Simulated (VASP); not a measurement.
# Cs2Ta (Fd-3m) in VASP: a series of runs

Cs2Ta is run at these levels: PBE; tasks: single point.

All numbers are computed with VASP 6.6.1; they aren't measurements. Logs are shortened: lines on timing, memory, paths and dates and some standing lists are left out, and cuts for length are marked.

## (1) The cell of the first run

The structure is cubic, space group Fd-3m (No. 227). Conventional cell: a = 9.540 Å, b = 9.540 Å, c = 9.540 Å, α = 90.00°, β = 90.00°, γ = 90.00°. Within 4.4 Å of Cs (site symmetry -3m) lie 6 Cs at 3.37 Å and 6 Ta at 3.96 Å. Within 5.2 Å of Ta (site symmetry -43m) lie 12 Cs at 3.96 Å and 4 Ta at 4.13 Å.

## (2) Single point, PBE

Input file INCAR:

```
ALGO = Normal ; EDIFF = 1E-6
ENCUT = 520 ; GGA = PE
ISIF = 2 ; ISMEAR = 0
LASPH = True ; LCHARG = False
LREAL = False ; LWAVE = False
NBANDS = 38 ; NELM = 80
PREC = Accurate ; SIGMA = 0.1
```

Input file KPOINTS:

```
k-points
0
Gamma
  4 4 4
```

Input file POSCAR:

```
Cs2Ta
1.0
    0.0000000000      4.7700139934      4.7700139934
    4.7700139934      0.0000000000      4.7700139934
    4.7700139934      4.7700139934      0.0000000000
Cs Ta
4 2
Direct
    0.6250000000      0.6250000000      0.6250000000
    0.1250000000      0.6250000000      0.6250000000
    0.6250000000      0.6250000000      0.1250000000
    0.6250000000      0.1250000000      0.6250000000
    0.0000000000      0.0000000000      0.0000000000
    0.2500000000      0.2500000000      0.2500000000
```

Potentials or basis: VASP PAW PBE potentials, release 64 (Cs_sv, Ta_pv).

Started as:

```
cat potpaw_PBE.64/Cs_sv/POTCAR potpaw_PBE.64/Ta_pv/POTCAR > POTCAR
mpirun -np 1 vasp_std > vasp.out
```

OUTCAR:

```text
EDIFF = 1E-6
   ENCUT = 520
   GGA = PE
   ISIF = 2
   ISMEAR = 0
   LASPH = True
   LREAL = False
   NELM = 80
   PREC = Accurate

 ion  position               nearest neighbor table
   1  0.625  0.625  0.625-
   2  0.125  0.625  0.625-
   3  0.625  0.625  0.125-
   4  0.625  0.125  0.625-
   5  0.000  0.000  0.000-
   6  0.250  0.250  0.250-

  LATTYP: Found a face centered cubic cell.
 ALAT       =     9.5400279868

  Lattice vectors:

 A1 = (   0.0000000000,   4.7700139934,   4.7700139934)
 A2 = (   4.7700139934,   0.0000000000,   4.7700139934)
 A3 = (   4.7700139934,   4.7700139934,   0.0000000000)

Analysis of symmetry for initial positions (statically):
=====================================================================
 Subroutine PRICEL returns:
 Original cell was already a primitive cell.

 Routine SETGRP: Setting up the symmetry group for a
 face centered cubic supercell.

 Subroutine GETGRP returns: Found 48 space group operations
 (whereof 24 operations were pure point group operations)
 out of a pool of 48 trial point group operations.

The static configuration has the point symmetry T_d .
 The point group associated with its full space group is O_h .

Analysis of symmetry for dynamics (positions and initial velocities):
=====================================================================
 Subroutine PRICEL returns:
 Original cell was already a primitive cell.

 Routine SETGRP: Setting up the symmetry group for a
 face centered cubic supercell.

 Subroutine GETGRP returns: Found 48 space group operations
 (whereof 24 operations were pure point group operations)
 out of a pool of 48 trial point group operations.

The dynamic configuration has the point symmetry T_d .
 The point group associated with its full space group is O_h .

 Subroutine INISYM returns: Found 48 space group operations
 (whereof 24 operations are pure point group operations),
 and found     1 'primitive' translations

----------------------------------------------------------------------------------------

                                     Primitive cell

  volume of cell :     217.0646

  direct lattice vectors                    reciprocal lattice vectors
     0.000000000  4.770013993  4.770013993    -0.104821495  0.104821495  0.104821495
     4.770013993  0.000000000  4.770013993     0.104821495 -0.104821495  0.104821495
     4.770013993  4.770013993  0.000000000     0.104821495  0.104821495 -0.104821495

  length of vectors
     6.745818482  6.745818482  6.745818482     0.181556156  0.181556156  0.181556156

  position of ions in fractional coordinates (direct lattice)
     0.625000000  0.625000000  0.625000000
     0.125000000  0.625000000  0.625000000
     0.625000000  0.625000000  0.125000000
     0.625000000  0.125000000  0.625000000
     0.000000000  0.000000000  0.000000000
     0.250000000  0.250000000  0.250000000

  ion indices of the primitive-cell ions
   primitive index   ion index
                 1           1
                 2           2
                 3           3
                 4           4
                 5           5
                 6           6

----------------------------------------------------------------------------------------

 KPOINTS: k-points

Automatic generation of k-mesh.
 Grid dimensions read from file:
 generate k-points for:    4    4    4

 Generating k-lattice:

  Cartesian coordinates                     Fractional coordinates (reciprocal lattice)
    -0.026205374  0.026205374  0.026205374     0.250000000  0.000000000  0.000000000
     0.026205374 -0.026205374  0.026205374     0.000000000  0.250000000  0.000000000
     0.026205374  0.026205374 -0.026205374     0.000000000  0.000000000  0.250000000

  Length of vectors
     0.045389039  0.045389039  0.045389039

  Shift w.r.t. Gamma in fractional coordinates (k-lattice)
     0.000000000  0.000000000  0.000000000

 Subroutine IBZKPT returns following result:
 ===========================================

 Found      8 irreducible k-points:

 Following reciprocal coordinates:
            Coordinates               Weight
  0.000000  0.000000  0.000000      1.000000
  0.250000  0.000000  0.000000      8.000000
  0.500000  0.000000  0.000000      4.000000
  0.250000  0.250000  0.000000      6.000000
  0.500000  0.250000  0.000000     24.000000
 -0.250000  0.250000  0.000000     12.000000
  0.500000  0.500000  0.000000      3.000000
 -0.250000  0.500000  0.250000      6.000000
   k-points           NKPTS =      8   k-points in BZ     NKDIM =      8   number of bands    NBANDS=     38
   number of dos      NEDOS =    301   number of ions     NIONS =      6
   total plane-waves  NPLWV = 125000
   dimension x,y,z NGX =    50 NGY =   50 NGZ =   50
   dimension x,y,z NGXF=   100 NGYF=  100 NGZF=  100
   ions per type =               4   2
   NGX,Y,Z   is equivalent  to a cutoff of  12.32, 12.32, 12.32 a.u.
   NGXF,Y,Z  is equivalent  to a cutoff of  24.64, 24.64, 24.64 a.u.
 SYSTEM =  unknown system
   PREC   = accura    normal or accurate (medium, high low for compatibility)
   ISTART =      0    job   : 0-new  1-cont  2-samecut
   ICHARG =      2    charge: 1-file 2-atom 10-const
   ISPIN  =      1    spin polarized calculation?
   LNONCOLLINEAR =      F non collinear calculations
   LSORBIT =      F    spin-orbit coupling
   LASPH  =      T    aspherical Exc in radial PAW
   ENCUT  =  520.0 eV  38.22 Ry    6.18 a.u.  12.54 12.54 12.54*2*pi/ulx,y,z
   NELM   =     80;   NELMIN=  2; NELMDL= -5     # of ELM steps
   EDIFF  = 0.1E-05   stopping-criterion for ELM
   LREAL  =      F    real-space projection
   EDIFFG = 0.1E-04   stopping-criterion for IOM
   NSW    =      0    number of steps for IOM
   IBRION =     -1    ionic relax: 0-MD 1-quasi-New 2-CG
   NFREE  =      0    steps in history (QN), initial steepest desc. (CG)
   ISIF   =      2    stress and relaxation
   ISYM   =      2    0-nonsym 1-usesym 2-fastsym
   POTIM  = 0.5000    time-step for ionic-motion
   TEBEG  =    0.0;   TEEND  =   0.0 temperature during run
   PSTRESS=    0.0 pullay stress
   NELECT =      58.0000    total number of electrons
   NUPDOWN=      -1.0000    fix difference up-down
   EMIN   =  10.00;   EMAX   =-10.00  energy-range for DOS
   EFERMI =   0.00;   METHOD = LEGACY
   ISMEAR =     0;   SIGMA  =   0.10  broadening in eV -4-tet -1-fermi 0-gaus
   EFERMI_NEDOS =   21; number of points for ismear=-14 and -15
   IALGO  =     38    algorithm
   IMIX   =      4    mixing-type and parameters
     AMIX     =   0.40;   BMIX     =  1.00
     AMIX_MAG =   1.60;   BMIX_MAG =  1.00
  volume/ion in A,a.u.               =      36.18       244.14
  Fermi-wavevector in a.u.,A,eV,Ry     =   1.054438  1.992599 15.127504  1.111840
  Thomas-Fermi vector in A             =   2.189598
   LORBIT       =      0    0 simple, 1 ext, 2 COOP (PROOUT), +10 PAW based schemes
   GGA     = PE    functional components
   LHFCALC =     F    Hartree Fock is set to
   AEXX    =    0.0000 exact exchange contribution
   IVDW    =     0    specifies the selected vdW correction
   LEPSILON=     F    determine dielectric tensor
   LRPA    =     F    only Hartree local field effects (RPA)
 non-spin polarized calculation
 Gauss-broadening in eV      SIGMA  =   0.10
  energy-cutoff  :      520.00
  volume of cell :      217.06
 maximum number of plane-waves:      5874
   NGX = 25   NGY = 25   NGZ = 25

 number of electron      58.0000003 magnetization

 Free energy of the ion-electron system (eV)
  ---------------------------------------------------
  ext. energy  EPLUGINS =         0.00000000
  ---------------------------------------------------
  free energy    TOTEN  =       -12.84181615 eV

  energy without entropy =      -12.78367707  energy(sigma->0) =      -12.81274661

 E-fermi :   3.7548     XC(G=0):  -9.3938

 val. band max:        3.6746653996   @ k =   0.5000   0.2500   0.0000
 cond. band min:       3.7839091793   @ k =   0.5000   0.5000   0.0000
 fundamental gap:      0.1092437798
 Fermi energy:         3.7547699200

 k-point     1 :       0.0000    0.0000    0.0000
  band No.  band energies     occupation
      1     -31.5061      2.00000
      2     -31.5061      2.00000
      3     -31.5061      2.00000
      4     -31.4993      2.00000
      5     -31.4993      2.00000
      6     -31.4993      2.00000
[... 30 lines left out ...]
     37       4.3131      0.00000
     38       4.3131      0.00000

 k-point     2 :       0.2500    0.0000    0.0000
  band No.  band energies     occupation
      1     -31.5063      2.00000
      2     -31.5063      2.00000
      3     -31.5058      2.00000
      4     -31.4996      2.00000
      5     -31.4990      2.00000
      6     -31.4990      2.00000
[... 30 lines left out ...]
     37       4.5182      0.00000
     38       5.6849      0.00000

 k-point     3 :       0.5000    0.0000    0.0000
  band No.  band energies     occupation
      1     -31.5066      2.00000
      2     -31.5066      2.00000
      3     -31.5054      2.00000
      4     -31.5000      2.00000
      5     -31.4988      2.00000
      6     -31.4988      2.00000
[... 30 lines left out ...]
     37       5.0284      0.00000
     38       5.0284      0.00000

 k-point     4 :       0.2500    0.2500    0.0000
  band No.  band energies     occupation
      1     -31.5066      2.00000
      2     -31.5066      2.00000
      3     -31.5051      2.00000
      4     -31.5003      2.00000
      5     -31.4987      2.00000
      6     -31.4987      2.00000
[... 30 lines left out ...]
     37       4.6649      0.00000
     38       5.7395      0.00000

 k-point     5 :       0.5000    0.2500    0.0000
  band No.  band energies     occupation
      1     -31.5070      2.00000
      2     -31.5068      2.00000
      3     -31.5042      2.00000
      4     -31.5012      2.00000
      5     -31.4985      2.00000
      6     -31.4983      2.00000
[... 30 lines left out ...]
     37       5.0608      0.00000
     38       5.6447      0.00000

 k-point     6 :      -0.2500    0.2500    0.0000
  band No.  band energies     occupation
      1     -31.5070      2.00000
      2     -31.5066      2.00000
      3     -31.5048      2.00000
      4     -31.5006      2.00000
      5     -31.4988      2.00000
      6     -31.4984      2.00000
[... 30 lines left out ...]
     37       4.9893      0.00000
     38       5.8124      0.00000

 k-point     7 :       0.5000    0.5000    0.0000
  band No.  band energies     occupation
      1     -31.5071      2.00000
      2     -31.5071      2.00000
      3     -31.5027      2.00000
      4     -31.5027      2.00000
      5     -31.4983      2.00000
      6     -31.4983      2.00000
[... 30 lines left out ...]
     37       5.3694      0.00000
     38       5.3694      0.00000

 k-point     8 :      -0.2500    0.5000    0.2500
  band No.  band energies     occupation
      1     -31.5071      2.00000
      2     -31.5071      2.00000
      3     -31.5027      2.00000
      4     -31.5027      2.00000
      5     -31.4983      2.00000
      6     -31.4983      2.00000
[... 30 lines left out ...]
     37       5.7328      0.00000
     38       5.7328      0.00000

------------------------ aborting loop because EDIFF is reached ----------------------------------------

  FORCE on cell =-STRESS in cart. coord.  units (eV):
  Direction    XX          YY          ZZ          XY          YZ          ZX
  --------------------------------------------------------------------------------------
  -------------------------------------------------------------------------------------
  Total        2.0809015      2.0809015      2.0809015      0.0000000     -0.0000000      0.0000000
  in kB       15.3593609     15.3593609     15.3593609      0.0000000     -0.0000000      0.0000000
  external PRESSURE =      15.3593609 kB  Pullay stress =       0.0000000 kB

 VOLUME and BASIS-vectors are now :
 -----------------------------------------------------------------------------
  energy-cutoff  :      520.00
  volume of cell :      217.06
      direct lattice vectors                 reciprocal lattice vectors
     0.000000000  4.770013993  4.770013993    -0.104821495  0.104821495  0.104821495
     4.770013993  0.000000000  4.770013993     0.104821495 -0.104821495  0.104821495
     4.770013993  4.770013993  0.000000000     0.104821495  0.104821495 -0.104821495

 POSITION                                       TOTAL-FORCE (eV/Angst)
 -----------------------------------------------------------------------------------
      5.96252      5.96252      5.96252        -0.000000      0.000000     -0.000000
      5.96252      3.57751      3.57751        -0.000000      0.000000     -0.000000
      3.57751      3.57751      5.96252        -0.000000      0.000000     -0.000000
      3.57751      5.96252      3.57751        -0.000000      0.000000     -0.000000
      0.00000      0.00000      0.00000        -0.000000     -0.000000     -0.000000
      2.38501      2.38501      2.38501         0.000000      0.000000      0.000000
 -----------------------------------------------------------------------------------
    total drift:                               -0.000000     -0.000000      0.000000

  FREE ENERGIE OF THE ION-ELECTRON SYSTEM (eV)
  ---------------------------------------------------
  free  energy   TOTEN  =       -12.8418161472 eV

  energy  without entropy=      -12.7836770736  energy(sigma->0) =      -12.81274661
```

Wall time 2.7 min (1 thread of Intel Xeon 8259CL, shared host); peak memory 0.33 GiB.

What came out:

| Item | Value |
| --- | --- |
| Free energy | -12.8418 eV |
| Pressure | 1.5 GPa |
| Band gap on the k mesh | zero (bands 29 and 30 overlap by 0.39 eV) |

Caveat: spin-orbit coupling is left out, which moves the levels of the heavy elements.

(Part 1 of 2 ends here.)

The gap in the log of VASP goes by the Fermi energy; the results here count the filled bands.